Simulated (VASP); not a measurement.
# TiMo59S119 (a cell with a defect) in VASP: a series of runs

Runs on TiMo59S119 (a cell with a defect). Level: PBE. Tasks: single point.

All numbers are computed with VASP 6.6.1; they aren't measurements. Logs are shortened: lines on timing, memory, paths and dates and some standing lists are left out, and cuts for length are marked.

### Step 1. The cell of the first run

The cell holds a defect, 179 atoms: a = 15.612 Å, b = 16.224 Å, c = 12.083 Å, α = 90.00°, β = 90.00°, γ = 90.00°.

### Step 2. Single point, PBE

File INCAR:

```
PREC = Accurate
ENCUT = 400
EDIFF = 1E-6
ISMEAR = -1
SIGMA = 0.01
LREAL = Auto
LASPH = T
NELM = 120
ALGO = Normal
ISIF = 2
LWAVE = F
LCHARG = T
GGA = PE
LELF = T
LVHAR = T
NBANDS = 871
NELECT = 1550.0
GGA_COMPAT = F
LUSENCCL = F
```

File KPOINTS:

```
Automatic mesh
0
Gamma
  1 1 1
```

File POSCAR:

```
TiMo59S119
1.0
   15.6116446600      0.0000001400      0.0000000000
   -0.0000001500     16.2240970400      0.0000000000
    0.0000000000      0.0000000000     12.0827026900
Mo S Ti
59 119 1
Direct
   -0.0000775133      0.2220601265      0.2519042252
    0.1001245016      0.0554544236      0.2515787356
    0.0001208816      0.1111675794      0.7503348319
    0.1001699294      0.2778725105      0.7501401961
    0.0005130803      0.5556668092      0.2517823972
    0.0997325232      0.3889918107      0.2522720985
[... 171 lines left out ...]
    0.9003171753      0.9444436038      0.1207893566
    0.6072832316      0.5512822325      0.2376622332
```

Potentials or basis: VASP PAW PBE potentials, release 64 (Mo_sv, S, Ti_sv).

Command:

```
cat potpaw_PBE.64/Mo_sv/POTCAR potpaw_PBE.64/S/POTCAR potpaw_PBE.64/Ti_sv/POTCAR > POTCAR
mpirun -np 1 vasp_gam > vasp.out
```

OUTCAR:

```text
PREC = Accurate
   ENCUT = 400
   EDIFF = 1E-6
   ISMEAR = -1
   LREAL = Auto
   LASPH = T
   NELM = 120
   ISIF = 2
   GGA = PE
   NELECT = 1550.0

 ion  position               nearest neighbor table
   1  1.000  0.222  0.252- 162 2.39  67 2.39  66 2.39  62 2.39  63 2.39 158 2.39  48 3.12  13 3.12
                             2 3.12  53 3.12   6 3.12  49 3.12
   2  0.100  0.055  0.252-  90 2.39  66 2.39  62 2.39  83 2.39  79 2.39  86 2.39  14 3.12  21 3.12
                             9 3.12  49 3.12   1 3.12  13 3.13
   3  0.000  0.111  0.750-  61 2.39  60 2.39 156 2.39 160 2.39  65 2.39  64 2.39  59 3.12  12 3.12
                            50 3.12  51 3.12   4 3.12  15 3.12
   4  0.100  0.278  0.750-  84 2.39  60 2.39  69 2.39  73 2.39  64 2.39  88 2.39  19 3.12   7 3.12
                            16 3.12   3 3.12  15 3.12  51 3.12
   5  0.001  0.556  0.252- 170 2.39  75 2.39  71 2.39  70 2.39 166 2.39  74 2.39  52 3.11  17 3.11
                             6 3.12  10 3.12  57 3.12  53 3.13
   6  0.100  0.389  0.252-  98 2.39  74 2.39  94 2.39  63 2.39  70 2.39  67 2.39   5 3.12  53 3.12
                            13 3.12  18 3.12   1 3.12  17 3.13
   7  0.000  0.445  0.750-  69 2.39  68 2.39  72 2.39 168 2.39 164 2.39  73 2.39  55 3.12   8 3.12
                            51 3.12   4 3.12  54 3.12  19 3.12
   8  0.100  0.611  0.750-  77 2.39  96 2.39  81 2.39  72 2.39  68 2.39  92 2.39  23 3.12  11 3.12
                             7 3.12  19 3.12  55 3.12  20 3.12
   9  0.000  0.889  0.251-  78 2.39  82 2.39  79 2.39  83 2.39 178 2.39 174 2.39  49 3.12  57 3.12
[... 25 lines left out ...]
  22  0.302  0.722  0.249- 125 2.38  95 2.39 106 2.40 102 2.40 129 2.41  99 2.41  34 3.07  29 3.07
                            17 3.12  33 3.12  10 3.14  21 3.14
  23  0.200  0.778  0.750-  81 2.39  77 2.39 100 2.39 104 2.39 105 2.39 101 2.39   8 3.12  24 3.12
                            12 3.12  11 3.12  20 3.12  35 3.12
  24  0.300  0.944  0.750- 100 2.39 127 2.39  85 2.39 104 2.39  89 2.39 123 2.39  23 3.12  12 3.12
                            36 3.12  27 3.12  15 3.12  35 3.12
  25  0.400  0.223  0.251- 111 2.39 114 2.39 115 2.39  87 2.39 110 2.39  91 2.39  18 3.12  14 3.12
                            13 3.12  26 3.12  30 3.12  37 3.13
  26  0.500  0.056  0.251- 130 2.39 133 2.39 110 2.39 126 2.39 137 2.39 114 2.39  37 3.12  14 3.12
                            38 3.12  25 3.12  33 3.12  44 3.13
  27  0.400  0.111  0.750-  85 2.39 109 2.39 113 2.39  89 2.39 108 2.39 112 2.39  39 3.12  15 3.12
                            16 3.12  36 3.12  24 3.12  28 3.12
  28  0.500  0.278  0.750- 108 2.39 131 2.39 135 2.39 112 2.39 120 2.39 117 2.39  16 3.12  40 3.12
                            42 3.12  31 3.12  39 3.12  27 3.12
  29  0.397  0.556  0.245- 122 2.31  99 2.35  95 2.37 118 2.37 121 2.38  17 3.07  22 3.07  18 3.10
                            30 3.13  34 3.18
  30  0.499  0.390  0.246- 121 2.38 115 2.39 141 2.39 118 2.39 111 2.40 145 2.41  18 3.11 179 3.12
                            25 3.12  29 3.13  41 3.14  37 3.15
  31  0.400  0.445  0.750- 120 2.39  97 2.39 117 2.39  93 2.39 116 2.39 119 2.39  42 3.12  20 3.12
                            32 3.12  28 3.12  19 3.12  16 3.12
  32  0.500  0.611  0.750- 116 2.39 143 2.39 124 2.39 128 2.39 119 2.39 139 2.39  43 3.12  42 3.12
                            31 3.12  46 3.12  20 3.12  35 3.12
  33  0.400  0.889  0.252- 103 2.38 126 2.39 107 2.39 129 2.39 130 2.40 125 2.41  34 3.08  21 3.11
                            14 3.12  22 3.12  26 3.12  44 3.13
  34  0.498  0.725  0.244- 122 2.30 129 2.35 125 2.37 149 2.37 153 2.38  22 3.07  33 3.08  44 3.09
                            45 3.13  29 3.18
  35  0.400  0.778  0.750- 101 2.39 105 2.39 127 2.39 123 2.39 124 2.39 128 2.39  20 3.12  46 3.12
                            32 3.12  36 3.12  23 3.12  24 3.12
  36  0.500  0.944  0.750- 127 2.39 151 2.39 109 2.39 123 2.39 147 2.39 113 2.39  47 3.12  27 3.12
                            24 3.12  46 3.12  39 3.12  35 3.12
  37  0.600  0.222  0.250- 134 2.39 138 2.39 137 2.39 133 2.39 111 2.39 115 2.40  41 3.10  26 3.12
                            38 3.12  48 3.12  25 3.13  30 3.15
  38  0.700  0.055  0.251- 154 2.39 157 2.39 161 2.39 133 2.39 137 2.39 150 2.39  44 3.12  48 3.12
                            56 3.12  26 3.12  37 3.12  49 3.13
  39  0.600  0.111  0.750- 132 2.39 109 2.39 113 2.39 136 2.39 135 2.39 131 2.39  27 3.12  28 3.12
                            50 3.12  40 3.12  36 3.12  47 3.12
  40  0.700  0.278  0.750- 144 2.39 155 2.39 131 2.39 135 2.39 159 2.39 140 2.39  42 3.12  28 3.12
                            39 3.12  50 3.12  54 3.12  51 3.12
  41  0.700  0.387  0.249- 134 2.38 138 2.38 169 2.39 165 2.39 145 2.39 141 2.41 179 3.03  37 3.10
                            48 3.11  53 3.12  30 3.14  52 3.17
  42  0.600  0.445  0.749- 117 2.39 144 2.39 120 2.39 140 2.39 143 2.39 139 2.39  31 3.12  32 3.12
                            40 3.12  28 3.12  54 3.12  43 3.12
  43  0.700  0.611  0.749- 167 2.39 148 2.39 152 2.39 163 2.39 143 2.39 139 2.39  32 3.12  46 3.12
[... 150 lines left out ...]
 177  0.801  0.778  0.119-  45 2.39  56 2.39  57 2.40
 178  0.900  0.944  0.121-  49 2.39  56 2.39   9 2.39
 179  0.607  0.551  0.238- 122 2.30 145 2.34 146 2.34 141 2.37 142 2.38  41 3.03  52 3.04  30 3.12
                            45 3.13

  LATTYP: Found a simple orthorhombic cell.
 ALAT       =    12.0827026900
 B/A-ratio  =     1.2920656132
 C/A-ratio  =     1.3427539729

  Lattice vectors:

 A1 = (   0.0000000000,   0.0000000000,  12.0827026900)
[... 47 lines left out ...]
    15.611644660 16.224097040 12.082702690     0.064054750  0.061636712  0.082762940

  position of ions in fractional coordinates (direct lattice)
     0.999922487  0.222060126  0.251904225
     0.100124502  0.055454424  0.251578736
     0.000120882  0.111167579  0.750334832
     0.100169929  0.277872511  0.750140196
     0.000513080  0.555666809  0.251782397
     0.099732523  0.388991811  0.252272099
[... 103 lines left out ...]
     0.400131255  0.111847342  0.381496269
     0.500015932  0.279930341  0.378987817
   k-points           NKPTS =      1   k-points in BZ     NKDIM =      1   number of bands    NBANDS=    871
   number of dos      NEDOS =    301   number of ions     NIONS =    179
   total plane-waves  NPLWV = 933120
   dimension x,y,z NGX =   108 NGY =  108 NGZ =   80
   dimension x,y,z NGXF=   216 NGYF=  216 NGZF=  160
   ions per type =              59 119   1
   NGX,Y,Z   is equivalent  to a cutoff of  11.50, 11.07, 11.01 a.u.
   NGXF,Y,Z  is equivalent  to a cutoff of  23.00, 22.13, 22.01 a.u.
 SYSTEM =  unknown system
   PREC   = accura    normal or accurate (medium, high low for compatibility)
   ISTART =      0    job   : 0-new  1-cont  2-samecut
   ICHARG =      2    charge: 1-file 2-atom 10-const
   ISPIN  =      1    spin polarized calculation?
   LNONCOLLINEAR =      F non collinear calculations
   LSORBIT =      F    spin-orbit coupling
   LASPH  =      T    aspherical Exc in radial PAW
   ENCUT  =  400.0 eV  29.40 Ry    5.42 a.u.  25.46 26.46 19.70*2*pi/ulx,y,z
   NELM   =    120;   NELMIN=  2; NELMDL= -5     # of ELM steps
   EDIFF  = 0.1E-05   stopping-criterion for ELM
   LREAL  =      T    real-space projection
   EDIFFG = 0.1E-04   stopping-criterion for IOM
   NSW    =      0    number of steps for IOM
   IBRION =     -1    ionic relax: 0-MD 1-quasi-New 2-CG
   NFREE  =      0    steps in history (QN), initial steepest desc. (CG)
   ISIF   =      2    stress and relaxation
   ISYM   =      2    0-nonsym 1-usesym 2-fastsym
   POTIM  = 0.5000    time-step for ionic-motion
   TEBEG  =    0.0;   TEEND  =   0.0 temperature during run
   PSTRESS=    0.0 pullay stress
   NELECT =    1550.0000    total number of electrons
   NUPDOWN=      -1.0000    fix difference up-down
   EMIN   =  10.00;   EMAX   =-10.00  energy-range for DOS
   EFERMI =   0.00;   METHOD = LEGACY
   ISMEAR =    -1;   SIGMA  =   0.01  broadening in eV -4-tet -1-fermi 0-gaus
   EFERMI_NEDOS =   21; number of points for ismear=-14 and -15
   IALGO  =     38    algorithm
   IMIX   =      4    mixing-type and parameters
     AMIX     =   0.40;   BMIX     =  1.00
     AMIX_MAG =   1.60;   BMIX_MAG =  1.00
  volume/ion in A,a.u.               =      17.10       115.38
  Fermi-wavevector in a.u.,A,eV,Ry     =   1.304951  2.466000 23.169332  1.702898
  Thomas-Fermi vector in A             =   2.435853
   LORBIT       =      0    0 simple, 1 ext, 2 COOP (PROOUT), +10 PAW based schemes
   GGA     = PE    functional components
   LHFCALC =     F    Hartree Fock is set to
   AEXX    =    0.0000 exact exchange contribution
   IVDW    =     0    specifies the selected vdW correction
   LEPSILON=     F    determine dielectric tensor
   LRPA    =     F    only Hartree local field effects (RPA)
 non-spin polarized calculation
  energy-cutoff  :      400.00
  volume of cell :     3060.37
 maximum number of plane-waves:     27791
 NGX is ok and might be reduce to   108
   NGX = 51   NGY = 53   NGZ = 39

 number of electron    1550.0000372 magnetization

 Free energy of the ion-electron system (eV)
  ---------------------------------------------------
  ext. energy  EPLUGINS =         0.00000000
  ---------------------------------------------------
  free energy    TOTEN  =     -1309.93085879 eV

  energy without entropy =    -1309.93085419  energy(sigma->0) =    -1309.93085649

 E-fermi :   7.6356     XC(G=0): -11.0587

 val. band max:        7.5195661974   @ k =   0.0000   0.0000   0.0000
 cond. band min:       7.7516626541   @ k =   0.0000   0.0000   0.0000
 fundamental gap:      0.2320964567
 Fermi energy:         7.6356145152

 k-point     1 :       0.0000    0.0000    0.0000
  band No.  band energies     occupation
      1     -53.4761      2.00000
      2     -53.4420      2.00000
      3     -53.4406      2.00000
      4     -53.4378      2.00000
      5     -53.4306      2.00000
      6     -53.4300      2.00000
[... 779 lines left out ...]
    786       9.1476      0.00000
    787       9.1736      0.00000
 [bands above 787 left out]

------------------------ aborting loop because EDIFF is reached ----------------------------------------

  FORCE on cell =-STRESS in cart. coord.  units (eV):
  Direction    XX          YY          ZZ          XY          YZ          ZX
  --------------------------------------------------------------------------------------
  -------------------------------------------------------------------------------------
  Total      105.6460213    106.4251688     54.7248909      0.1034170      0.2595037     -0.3959448
  in kB       55.3083173     55.7162204     28.6498403      0.0541414      0.1358567     -0.2072870
  external PRESSURE =      46.5581260 kB  Pullay stress =       0.0000000 kB

 VOLUME and BASIS-vectors are now :
 -----------------------------------------------------------------------------
  energy-cutoff  :      400.00
  volume of cell :     3060.37
      direct lattice vectors                 reciprocal lattice vectors
    15.611644660  0.000000140  0.000000000     0.064054750  0.000000001 -0.000000000
    -0.000000150 16.224097040  0.000000000    -0.000000001  0.061636712  0.000000000
     0.000000000  0.000000000 12.082702690     0.000000000 -0.000000000  0.082762940

 POSITION                                       TOTAL-FORCE (eV/Angst)
 -----------------------------------------------------------------------------------
     15.61043      3.60273      3.04368        -0.001037     -0.000249      0.000301
      1.56311      0.89970      3.03975        -0.000481     -0.000064     -0.000464
      0.00189      1.80359      9.06607        -0.000334      0.000650     -0.000098
      1.56382      4.50823      9.06372        -0.000098      0.000426      0.000275
      0.00801      9.01519      3.04221        -0.000303      0.000007     -0.000808
      1.55699      6.31104      3.04813         0.001153      0.001476      0.000174
[... 171 lines left out ...]
     14.05543     15.32274      1.45946         0.000279     -0.000203      0.013115
      9.48069      8.94406      2.87160         0.011272     -0.007675      0.012286
 -----------------------------------------------------------------------------------
    total drift:                               -0.007283     -0.002849     -0.000626

  FREE ENERGIE OF THE ION-ELECTRON SYSTEM (eV)
  ---------------------------------------------------
  free  energy   TOTEN  =     -1309.9308587901 eV

  energy  without entropy=    -1309.9308541908  energy(sigma->0) =    -1309.93085649
```

Run time: 8.8 min. Hardware: 1 × NVIDIA H100 80GB with 1 thread of AMD EPYC 7R13 (Zen 3), shared host; peak memory 2.5 GiB.

What came out:

```yaml
Free_energy: -1309.9309 eV
Largest_force: 0.020 eV/Å
```

Caveat: the k points lie up to 0.52 Å⁻¹ apart; the cell carries a net charge on a neutralising background, which shifts energy and pressure; the cell is charged against a uniform background, so pressure and absolute levels hang on convention.

(Continued in part 2 of 2.)
